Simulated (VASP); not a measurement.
# TePt (R-3m) in VASP: single point with LDA

Aim: the single point of TePt with LDA.

Everything below comes from runs of VASP 6.6.1. Logs are shortened: lines on timing, memory, paths and dates and some standing lists are left out, and cuts for length are marked.

### 1 The cell of the first run

Symmetry: R-3m, No. 166, trigonal system. Conventional cell: a = 3.963 Å, b = 3.963 Å, c = 19.983 Å, α = 90.00°, β = 90.00°, γ = 120.00°. Te (site symmetry 3m) has 3 Pt at 2.59 Å within 3.4 Å. Pt (site symmetry 3m) has 3 Te at 2.59 Å and 3 Pt at 2.72 Å within 3.4 Å.

### 2 Single point, LDA

File INCAR:

```
PREC     = Accurate       # precision mode
ENCUT    = 500            # plane-wave cutoff, eV
EDIFF    = 1E-6           # SCF threshold, eV
ISMEAR   = 0              # smearing method
SIGMA    = 0.1            # smearing width, eV
LREAL    = F              # projectors in reciprocal space
LASPH    = T              # aspherical terms in the spheres
NELM     = 120            # most SCF steps
ALGO     = Normal         # electronic algorithm
ISIF     = 2              # what is computed and relaxed
LWAVE    = F              # write WAVECAR
LCHARG   = T              # write CHGCAR
LELF     = T              # ELF
LVHAR    = T            
NBANDS   = 24             # bands
GGA_COMPAT= F
```

File KPOINTS:

```
regular mesh
0
Gamma
  6 6 6
```

File POSCAR:

```
TePt
1.0
    1.9815661262      1.1440577364      6.6610334788
   -1.9815661262      1.1440577364      6.6610334788
    0.0000000000     -2.2881154728      6.6610334788
Te Pt
2 2
Direct
    0.5980000000      0.5980000000      0.5980000000
    0.4020000000      0.4020000000      0.4020000000
    0.8703333333      0.8703333333      0.8703333333
    0.1296666667      0.1296666667      0.1296666667
```

Potentials or basis: VASP PAW LDA potentials, release 64 (Te, Pt).

Command:

```sh
cat potpaw_LDA.64/Te/POTCAR potpaw_LDA.64/Pt/POTCAR > POTCAR
mpirun -np 1 vasp_std > vasp.out
```

OUTCAR:

```text
PREC = Accurate
   ENCUT = 500
   EDIFF = 1E-6
   ISMEAR = 0
   LREAL = F
   LASPH = T
   NELM = 120
   ISIF = 2

 ion  position               nearest neighbor table
   1  0.598  0.598  0.598-   3 2.59   3 2.59   3 2.59   4 3.54   4 3.54   4 3.54   2 3.57   2 3.57
                             2 3.57
   2  0.402  0.402  0.402-   4 2.59   4 2.59   4 2.59   3 3.54   3 3.54   3 3.54   1 3.57   1 3.57
                             1 3.57
   3  0.870  0.870  0.870-   1 2.59   1 2.59   1 2.59   4 2.72   4 2.72   4 2.72   2 3.54   2 3.54
                             2 3.54
   4  0.130  0.130  0.130-   2 2.59   2 2.59   2 2.59   3 2.72   3 2.72   3 2.72   1 3.54   1 3.54
                             1 3.54

  LATTYP: Found a trigonal (rhomboedric) cell.
 ALAT       =     7.0430703122
 COS(alpha) =     0.8416846276

  Lattice vectors:

 A1 = (   1.9815661262,   1.1440577364,   6.6610334788)
 A2 = (  -1.9815661262,   1.1440577364,   6.6610334788)
 A3 = (   0.0000000000,  -2.2881154728,   6.6610334788)

Analysis of symmetry for initial positions (statically):
=====================================================================
 Subroutine PRICEL returns:
 Original cell was already a primitive cell.

 Routine SETGRP: Setting up the symmetry group for a
 trigonal (rhombohedral) supercell.

 Subroutine GETGRP returns: Found 12 space group operations
 (whereof 12 operations were pure point group operations)
 out of a pool of 12 trial point group operations.

The static configuration has the point symmetry D_3d.

Analysis of symmetry for dynamics (positions and initial velocities):
=====================================================================
 Subroutine PRICEL returns:
 Original cell was already a primitive cell.

 Routine SETGRP: Setting up the symmetry group for a
 trigonal (rhombohedral) supercell.

 Subroutine GETGRP returns: Found 12 space group operations
 (whereof 12 operations were pure point group operations)
 out of a pool of 12 trial point group operations.

The dynamic configuration has the point symmetry D_3d.

 Subroutine INISYM returns: Found 12 space group operations
 (whereof 12 operations are pure point group operations),
 and found     1 'primitive' translations

----------------------------------------------------------------------------------------

                                     Primitive cell

  volume of cell :      90.6044

  direct lattice vectors                    reciprocal lattice vectors
     1.981566126  1.144057736  6.661033479     0.252325670  0.145680293  0.050042285
    -1.981566126  1.144057736  6.661033479    -0.252325670  0.145680293  0.050042285
     0.000000000 -2.288115473  6.661033479     0.000000000 -0.291360587  0.050042285

[... 92 lines left out ...]
   NFREE  =      0    steps in history (QN), initial steepest desc. (CG)
   ISIF   =      2    stress and relaxation
   ISYM   =      2    0-nonsym 1-usesym 2-fastsym
   POTIM  = 0.5000    time-step for ionic-motion
   TEBEG  =    0.0;   TEEND  =   0.0 temperature during run
   PSTRESS=    0.0 pullay stress
   NELECT =      32.0000    total number of electrons
   NUPDOWN=      -1.0000    fix difference up-down
   EMIN   =  10.00;   EMAX   =-10.00  energy-range for DOS
   EFERMI =   0.00;   METHOD = LEGACY
   ISMEAR =     0;   SIGMA  =   0.10  broadening in eV -4-tet -1-fermi 0-gaus
   EFERMI_NEDOS =   21; number of points for ismear=-14 and -15
   IALGO  =     38    algorithm
   IMIX   =      4    mixing-type and parameters
     AMIX     =   0.40;   BMIX     =  1.00
     AMIX_MAG =   1.60;   BMIX_MAG =  1.00
  volume/ion in A,a.u.               =      22.65       152.86
  Fermi-wavevector in a.u.,A,eV,Ry     =   1.157200  2.186791 18.219718  1.339111
  Thomas-Fermi vector in A             =   2.293813
   LORBIT       =      0    0 simple, 1 ext, 2 COOP (PROOUT), +10 PAW based schemes
   GGA     = CA    functional components
   LHFCALC =     F    Hartree Fock is set to
   AEXX    =    0.0000 exact exchange contribution
   IVDW    =     0    specifies the selected vdW correction
   LEPSILON=     F    determine dielectric tensor
   LRPA    =     F    only Hartree local field effects (RPA)
 non-spin polarized calculation
 Gauss-broadening in eV      SIGMA  =   0.10
  energy-cutoff  :      500.00
  volume of cell :       90.60
 maximum number of plane-waves:      2316
 NGX is ok and might be reduce to    54

 number of electron      32.0000000 magnetization

 Free energy of the ion-electron system (eV)
  ---------------------------------------------------
  ext. energy  EPLUGINS =         0.00000000
  ---------------------------------------------------
  free energy    TOTEN  =       -24.00714384 eV

  energy without entropy =      -23.99167194  energy(sigma->0) =      -23.99940789

 E-fermi :   8.3054     XC(G=0): -11.1067

 val. band max:        8.2556887248   @ k =   0.5000   0.1667   0.1667
 cond. band min:       8.3077701044   @ k =   0.3333   0.1667   0.0000
 fundamental gap:      0.0520813795
 Fermi energy:         8.3053576901

 k-point     1 :       0.0000    0.0000    0.0000
  band No.  band energies     occupation
      1      -5.0545      2.00000
      2      -3.5173      2.00000
      3       1.5008      2.00000
      4       2.7743      2.00000
      5       2.7743      2.00000
      6       3.4743      2.00000
[... 637 lines left out ...]
     23      15.4451      0.00000
     24      17.2033      0.00000

 [... further k-points ...]

------------------------ aborting loop because EDIFF is reached ----------------------------------------

  FORCE on cell =-STRESS in cart. coord.  units (eV):
  Direction    XX          YY          ZZ          XY          YZ          ZX
  --------------------------------------------------------------------------------------
  -------------------------------------------------------------------------------------
  Total       -1.4962394     -1.4962394     -1.3628934      0.0000000     -0.0000000      0.0000000
  in kB      -26.4583210    -26.4583210    -24.1003351      0.0000000     -0.0000000      0.0000000
  external PRESSURE =     -25.6723257 kB  Pullay stress =       0.0000000 kB

 VOLUME and BASIS-vectors are now :
 -----------------------------------------------------------------------------
  energy-cutoff  :      500.00
  volume of cell :       90.60
      direct lattice vectors                 reciprocal lattice vectors
     1.981566126  1.144057736  6.661033479     0.252325670  0.145680293  0.050042285
    -1.981566126  1.144057736  6.661033479    -0.252325670  0.145680293  0.050042285
     0.000000000 -2.288115473  6.661033479     0.000000000 -0.291360587  0.050042285

 POSITION                                       TOTAL-FORCE (eV/Angst)
 -----------------------------------------------------------------------------------
      0.00000      0.00000     11.94989         0.000000     -0.000000     -0.116927
      0.00000      0.00000      8.03321         0.000000      0.000000      0.116927
      0.00000      0.00000     17.39196         0.000000      0.000000     -0.226182
      0.00000      0.00000      2.59114         0.000000     -0.000000      0.226182
 -----------------------------------------------------------------------------------
    total drift:                                0.000000     -0.000000      0.000000

  FREE ENERGIE OF THE ION-ELECTRON SYSTEM (eV)
  ---------------------------------------------------
  free  energy   TOTEN  =       -24.0071438410 eV

  energy  without entropy=      -23.9916719361  energy(sigma->0) =      -23.99940789
```

stdout:

```text
POSCAR found type information on POSCAR TePt
 POSCAR found :  2 types and       4 ions
 scaLAPACK will be used
 LDA part: xc-table for (Slater(with rela. corr.)+CA(PZ))
 , standard interpolation
 POSCAR, INCAR and KPOINTS ok, starting setup
 FFT: planning ... GRIDC
 FFT: planning ... GRID_SOFT
 FFT: planning ... GRID
 WAVECAR not read
 entering main loop
```

Run time: 4.4 min. Hardware: 1 thread of Intel Xeon (Emerald Rapids), shared host; peak memory 0.33 GiB.

Results:

```yaml
Free_energy: -24.0071 eV
Pressure: -2.6 GPa
Largest_force: 0.226 eV/Å
Band_gap_on_the_k_mesh: zero (bands 16 and 17 overlap by 2.40 eV)
```

Forces on the atoms (eV/Å):
```
Te   0.000  0.000 -0.117
Te   0.000  0.000  0.117
Pt   0.000  0.000 -0.226
Pt   0.000  0.000  0.226
```

Stress tensor (GPa, compression positive):
```
-2.65  0.00  0.00
 0.00 -2.65  0.00
 0.00  0.00 -2.41
```

Levels at points of the mesh, in eV from the Fermi level:
| k point | band 12 | band 13 | band 14 | band 15 | band 16 | band 17 | band 18 | band 19 | band 20 | band 21 |
| --- | --- | --- | --- | --- | --- | --- | --- | --- | --- | --- |
| (0.00, 0.00, 0.00) | -1.98 | -1.74 | 0.68 | 0.68 | 0.86 | 1.23 | 2.84 | 2.84 | 4.56 | 6.04 |
| (0.50, 0.00, 0.00) | -2.55 | -2.52 | -1.98 | -1.87 | -1.05 | 0.31 | 1.34 | 1.97 | 3.76 | 4.81 |
| (0.50, 0.50, 0.00) | -2.52 | -2.49 | -1.83 | -1.74 | -1.32 | -1.16 | 2.52 | 3.80 | 4.76 | 5.49 |
| (0.50, 0.50, 0.50) | -1.96 | -1.69 | -1.61 | 1.24 | 1.24 | 1.95 | 1.95 | 3.49 | 4.51 | 4.77 |

Caveat: spin-orbit coupling is left out, which moves the levels of the heavy elements.

The gap in the log of VASP goes by the Fermi energy; the results here count the filled bands.